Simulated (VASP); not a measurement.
# WS2 (P6_3/mmc) in VASP: a series of runs

Runs on WS2. Level: PBE+U. Tasks: single point.

Program: VASP 6.6.1. These are calculated values, not measurements. Logs are shortened: lines on timing, memory, paths and dates and some standing lists are left out, and cuts for length are marked.

### 1 The cell of the first run

The structure is hexagonal, space group P6_3/mmc (No. 194). The conventional cell has a = 3.180 Å, b = 3.180 Å, c = 12.500 Å, α = 90.00°, β = 90.00°, γ = 120.00°. Within 3.2 Å of W (site symmetry -6m2) lie 6 S at 2.41 Å and 6 W at 3.18 Å. S (site symmetry 3m) has 3 W at 2.41 Å and 7 S at 3.12 to 3.18 Å within 3.2 Å.

### 2 Single point, PBE+U

File INCAR:

```
ALGO = Normal
EDIFF = 1E-6
ENCUT = 520
GGA = PE
ISIF = 2
ISMEAR = -1
LASPH = T
LCHARG = F
LDAU = T
LDAUJ = 0 0
LDAUL = 2 -1
LDAUPRINT = 1
LDAUTYPE = 2
LDAUU = 4 0
LMAXMIX = 4
LREAL = F
LWAVE = F
NBANDS = 35
NELM = 150
PREC = Accurate
SIGMA = 0.05
```

File KPOINTS:

```
k-points
0
Gamma
  10 10 3
```

File POSCAR:

```
WS2
1.0
    3.1800000000      0.0000000000      0.0000000000
   -1.5900000000      2.7539607840      0.0000000000
    0.0000000000      0.0000000000     12.5000000000
W S
2 4
Direct
    0.6666666667      0.3333333333      0.7500000000
    0.3333333333      0.6666666667      0.2500000000
    0.6666666667      0.3333333333      0.3750000000
    0.3333333333      0.6666666667      0.8750000000
    0.6666666667      0.3333333333      0.1250000000
    0.3333333333      0.6666666667      0.6250000000
```

Potentials or basis: VASP PAW PBE potentials, release 64 (W_sv, S).

Launch:

```console
> cat potpaw_PBE.64/W_sv/POTCAR potpaw_PBE.64/S/POTCAR > POTCAR
> mpirun -np 1 vasp_std > vasp.out
```

OUTCAR:

```text
EDIFF = 1E-6
   ENCUT = 520
   GGA = PE
   ISIF = 2
   ISMEAR = -1
   LASPH = T
   LREAL = F
   NELM = 150
   PREC = Accurate

 ion  position               nearest neighbor table
   1  0.667  0.333  0.750-   4 2.41   6 2.41   4 2.41   6 2.41   4 2.41   6 2.41
   2  0.333  0.667  0.250-   3 2.41   5 2.41   3 2.41   5 2.41   3 2.41   5 2.41
   3  0.667  0.333  0.375-   2 2.41   2 2.41   2 2.41
   4  0.333  0.667  0.875-   1 2.41   1 2.41   1 2.41
   5  0.667  0.333  0.125-   2 2.41   2 2.41   2 2.41
   6  0.333  0.667  0.625-   1 2.41   1 2.41   1 2.41

  LATTYP: Found a hexagonal cell.
 ALAT       =     3.1800000000
 C/A-ratio  =     3.9308176101

  Lattice vectors:

 A1 = (   3.1800000000,   0.0000000000,   0.0000000000)
 A2 = (  -1.5900000000,   2.7539607840,   0.0000000000)
 A3 = (   0.0000000000,   0.0000000000,  12.5000000000)

Analysis of symmetry for initial positions (statically):
=====================================================================
 Subroutine PRICEL returns:
 Original cell was already a primitive cell.

 Routine SETGRP: Setting up the symmetry group for a
 hexagonal supercell.

 Subroutine GETGRP returns: Found 24 space group operations
 (whereof 12 operations were pure point group operations)
 out of a pool of 24 trial point group operations.

The static configuration has the point symmetry D_3d.
 The point group associated with its full space group is D_6h.

Analysis of symmetry for dynamics (positions and initial velocities):
=====================================================================
 Subroutine PRICEL returns:
 Original cell was already a primitive cell.

 Routine SETGRP: Setting up the symmetry group for a
 hexagonal supercell.

 Subroutine GETGRP returns: Found 24 space group operations
 (whereof 12 operations were pure point group operations)
 out of a pool of 24 trial point group operations.

The dynamic configuration has the point symmetry D_3d.
[... 194 lines left out ...]

spin component  2

  0.3304 -0.0000 -0.0000  0.0000 -0.0000
 -0.0000  0.3167  0.0000 -0.0000  0.0000
 -0.0000  0.0000  0.3616 -0.0000 -0.0000
  0.0000 -0.0000 -0.0000  0.3167  0.0000
 -0.0000  0.0000 -0.0000  0.0000  0.3304

 occupancies and eigenvectors

  o =  0.3167  v =  0.0000  1.0000  0.0000  0.0000  0.0000  0.0000  0.0000  0.0000  0.0000  0.0000      0.0000  0.0000  0.0000  0.0000  0.0000  0.0000  0.0000  0.0000  0.0000  0.0000
  o =  0.3167  v =  0.0000  0.0000  0.0000  0.0000  0.0000  0.0000  1.0000  0.0000  0.0000  0.0000      0.0000  0.0000  0.0000  0.0000  0.0000  0.0000  0.0000  0.0000  0.0000  0.0000
  o =  0.3167  v =  0.0000  0.0000  0.0000 -1.0000 -0.0000  0.0000  0.0000  0.0000  0.0000  0.0000      0.0000  0.0000  0.0000  0.0000  0.0000  0.0000  0.0000  0.0000  0.0000  0.0000
  o =  0.3167  v =  0.0000  0.0000  0.0000  0.0000  0.0000  0.0000  0.0000  0.0000 -1.0000 -0.0000      0.0000  0.0000  0.0000  0.0000  0.0000  0.0000  0.0000  0.0000  0.0000  0.0000
  o =  0.3304  v =  0.0000  0.0000  0.0000  0.0000  0.0000  0.0873 -0.0000  0.0000  0.0000  0.9962      0.0000  0.0000  0.0000  0.0000  0.0000  0.0000  0.0000  0.0000  0.0000  0.0000
  o =  0.3304  v =  0.0873 -0.0000  0.0000  0.0000  0.9962  0.0000  0.0000  0.0000  0.0000  0.0000      0.0000  0.0000  0.0000  0.0000  0.0000  0.0000  0.0000  0.0000  0.0000  0.0000
  o =  0.3304  v =  0.0000  0.0000  0.0000  0.0000  0.0000 -0.9962 -0.0000  0.0000  0.0000  0.0873      0.0000  0.0000  0.0000  0.0000  0.0000  0.0000  0.0000  0.0000  0.0000  0.0000
  o =  0.3304  v = -0.9962 -0.0000  0.0000  0.0000  0.0873  0.0000  0.0000  0.0000  0.0000  0.0000      0.0000  0.0000  0.0000  0.0000  0.0000  0.0000  0.0000  0.0000  0.0000  0.0000
  o =  0.3616  v =  0.0000  0.0000 -1.0000 -0.0000  0.0000  0.0000  0.0000  0.0000  0.0000  0.0000      0.0000  0.0000  0.0000  0.0000  0.0000  0.0000  0.0000  0.0000  0.0000  0.0000
  o =  0.3616  v =  0.0000  0.0000  0.0000  0.0000  0.0000  0.0000  0.0000 -1.0000 -0.0000  0.0000      0.0000  0.0000  0.0000  0.0000  0.0000  0.0000  0.0000  0.0000  0.0000  0.0000

 number of electron      52.0000007 magnetization

 Free energy of the ion-electron system (eV)
  ---------------------------------------------------
  ext. energy  EPLUGINS =         0.00000000
  ---------------------------------------------------
  free energy    TOTEN  =       -38.35013881 eV

  energy without entropy =      -38.35013848  energy(sigma->0) =      -38.35013864

 E-fermi :   7.7788     XC(G=0): -10.7795

 val. band max:        7.2617236529   @ k =   0.0000   0.0000   0.0000
 cond. band min:       8.4146143918   @ k =   0.2000   0.2000   0.0000
 fundamental gap:      1.1528907390
 Fermi energy:         7.7788468690

 k-point     1 :       0.0000    0.0000    0.0000
  band No.  band energies     occupation
      1     -67.9938      2.00000
      2     -67.9938      2.00000
      3     -32.1837      2.00000
      4     -32.1837      2.00000
      5     -32.0566      2.00000
      6     -32.0566      2.00000
[... 901 lines left out ...]
     34      11.3437      0.00000
     35      12.0787      0.00000

 [... further k-points ...]

------------------------ aborting loop because EDIFF is reached ----------------------------------------

  FORCE on cell =-STRESS in cart. coord.  units (eV):
  Direction    XX          YY          ZZ          XY          YZ          ZX
  --------------------------------------------------------------------------------------
  -------------------------------------------------------------------------------------
  Total        3.2834510      3.2834510      4.7609876      0.0000000     -0.0000000      0.0000000
  in kB       48.0558475     48.0558475     69.6807384      0.0000000     -0.0000000      0.0000000
  external PRESSURE =      55.2641445 kB  Pullay stress =       0.0000000 kB

 VOLUME and BASIS-vectors are now :
 -----------------------------------------------------------------------------
  energy-cutoff  :      520.00
  volume of cell :      109.47
      direct lattice vectors                 reciprocal lattice vectors
     3.180000000  0.000000000  0.000000000     0.314465409  0.181556688  0.000000000
    -1.590000000  2.753960784  0.000000000     0.000000000  0.363113377  0.000000000
     0.000000000  0.000000000 12.500000000     0.000000000  0.000000000  0.080000000

 POSITION                                       TOTAL-FORCE (eV/Angst)
 -----------------------------------------------------------------------------------
      1.59000      0.91799      9.37500        -0.000000     -0.000000      0.000000
     -0.00000      1.83597      3.12500         0.000000      0.000000      0.000000
      1.59000      0.91799      4.68750        -0.000000      0.000000      0.508475
     -0.00000      1.83597     10.93750        -0.000000      0.000000      0.508475
      1.59000      0.91799      1.56250         0.000000      0.000000     -0.508475
     -0.00000      1.83597      7.81250        -0.000000     -0.000000     -0.508475
 -----------------------------------------------------------------------------------
    total drift:                               -0.000000      0.000000     -0.000000

  FREE ENERGIE OF THE ION-ELECTRON SYSTEM (eV)
  ---------------------------------------------------
  free  energy   TOTEN  =       -38.3501388064 eV

  energy  without entropy=      -38.3501384805  energy(sigma->0) =      -38.35013864
```

OSZICAR:

```text
N       E                     dE             d eps       ncg     rms          rms(c)
DAV:   1     0.525148181038E+03    0.52515E+03   -0.28204E+04  2128   0.147E+03
DAV:   2    -0.883933878600E+01   -0.53399E+03   -0.51619E+03  2287   0.407E+02
DAV:   3    -0.410124333591E+02   -0.32173E+02   -0.31550E+02  2474   0.963E+01
DAV:   4    -0.417731253752E+02   -0.76069E+00   -0.75781E+00  2391   0.155E+01
DAV:   5    -0.417890599689E+02   -0.15935E-01   -0.15925E-01  2411   0.238E+00    0.370E+01
DAV:   6    -0.386867340764E+02    0.31023E+01   -0.10574E+01  2235   0.218E+01    0.161E+01
DAV:   7    -0.384252233324E+02    0.26151E+00   -0.21520E+00  2129   0.747E+00    0.615E+00
DAV:   8    -0.383517433996E+02    0.73480E-01   -0.29441E-01  2309   0.349E+00    0.204E+00
DAV:   9    -0.383518651669E+02   -0.12177E-03   -0.26507E-02  2351   0.872E-01    0.102E+00
DAV:  10    -0.383503982547E+02    0.14669E-02   -0.18171E-02  2397   0.860E-01    0.248E-01
DAV:  11    -0.383501259349E+02    0.27232E-03   -0.33065E-03  2140   0.340E-01    0.150E-01
DAV:  12    -0.383501065999E+02    0.19335E-04   -0.14952E-04  2189   0.856E-02    0.393E-02
DAV:  13    -0.383501375071E+02   -0.30907E-04   -0.28955E-05  2186   0.307E-02    0.394E-02
DAV:  14    -0.383501385893E+02   -0.10822E-05   -0.84858E-06  2061   0.154E-02    0.192E-02
DAV:  15    -0.383501388064E+02   -0.21713E-06   -0.18575E-06  1791   0.781E-03
   1 F= -.38350139E+02 E0= -.38350139E+02  d E =-.325937E-06
```

Run time: 1.8 min. Hardware: 1 thread of Oxide Virtual Turin-like, shared host; peak memory 0.23 GiB.

What came out:

| Property | Result |
| --- | --- |
| Free energy | -38.3501 eV |
| Pressure | 5.5 GPa |
| Largest force | 0.508 eV/Å |
| Band gap on the k mesh | 1.15 eV (least direct gap 2.03 eV) |

Forces on the atoms (eV/Å):
```
W    0.000  0.000  0.000
W    0.000  0.000  0.000
S    0.000  0.000  0.508
S    0.000  0.000  0.508
S    0.000  0.000 -0.508
S    0.000  0.000 -0.508
```

Eigenvalues of the final occupation matrices:
```tsv
site	spin	trace	eigenvalues
site 1 d	1	1.66	0.32 0.32 0.33 0.33 0.36
site 1 d	2	1.66	0.32 0.32 0.33 0.33 0.36
site 2 d	1	1.66	0.32 0.32 0.33 0.33 0.36
site 2 d	2	1.66	0.32 0.32 0.33 0.33 0.36
```

Caveat: the cell stands under pressure; spin-orbit coupling is left out, which moves the levels of the heavy elements; this functional lacks dispersion, which binds layers or chains, so the pressure and a relaxed spacing across them are unreliable.

### 3 Single point, PBE+U

File INCAR:

```
SYSTEM = WS2
PREC = Accurate
ENCUT = 520
EDIFF = 1E-7
ISMEAR = -1
SIGMA = 0.05
LREAL = .False.
LASPH = .True.
NELM = 150
ALGO = Normal
ISIF = 2
LWAVE = .False.
LCHARG = .False.
LMAXMIX = 4
LDAU = .True.
LDAUTYPE = 2
LDAUL = 2 -1
LDAUU = 5 0
LDAUJ = 0 0
LDAUPRINT = 1
GGA = PE
NBANDS = 35
```

File KPOINTS:

```
regular mesh
0
Gamma
  10 10 3
  0 0 0
```

POSCAR is that of step 2.

Potentials or basis: VASP PAW PBE potentials, release 64 (W_sv, S).

Launch:

```console
> cat potpaw_PBE.64/W_sv/POTCAR potpaw_PBE.64/S/POTCAR > POTCAR
> mpirun -np 1 vasp_std > vasp.out
```

Run time: 1.8 min. Hardware: 1 thread of Oxide Virtual Turin-like, shared host; peak memory 0.23 GiB.

Results (log left out):

- Free energy: -36.1435 eV
- Pressure: 6.4 GPa
- Largest force: 0.611 eV/Å
- Band gap on the k mesh: 1.16 eV (least direct gap 2.01 eV)

Forces on the atoms (eV/Å):
```
W    0.000  0.000  0.000
W    0.000  0.000  0.000
S    0.000  0.000  0.611
S    0.000  0.000  0.611
S    0.000  0.000 -0.611
S    0.000  0.000 -0.611
```

Stress tensor (GPa, compression positive):
```
5.68 0.00 0.00
0.00 5.68 0.00
0.00 0.00 7.91
```

Levels at points of the mesh, in eV from the valence-band top:
| k point | band 22 | band 23 | band 24 | band 25 | band 26 | band 27 | band 28 | band 29 | band 30 | band 31 |
| --- | --- | --- | --- | --- | --- | --- | --- | --- | --- | --- |
| (0.00, 0.00, 0.00) | -2.17 | -2.17 | -1.67 | -1.08 | 0.00 | 2.32 | 2.32 | 2.33 | 2.33 | 2.36 |
| (0.50, 0.00, 0.00) | -2.74 | -2.10 | -1.94 | -1.77 | -1.58 | 2.38 | 2.41 | 2.62 | 2.82 | 3.18 |

Eigenvalues of the final occupation matrices:
```csv
site,spin,trace,eigenvalues
site 1 d,1,1.64,0.31 0.31 0.33 0.33 0.36
site 1 d,2,1.64,0.31 0.31 0.33 0.33 0.36
site 2 d,1,1.64,0.31 0.31 0.33 0.33 0.36
site 2 d,2,1.64,0.31 0.31 0.33 0.33 0.36
```

Caveat: the cell stands under pressure; spin-orbit coupling is left out, which moves the levels of the heavy elements; this functional lacks dispersion, which binds layers or chains, so the pressure and a relaxed spacing across them are unreliable.
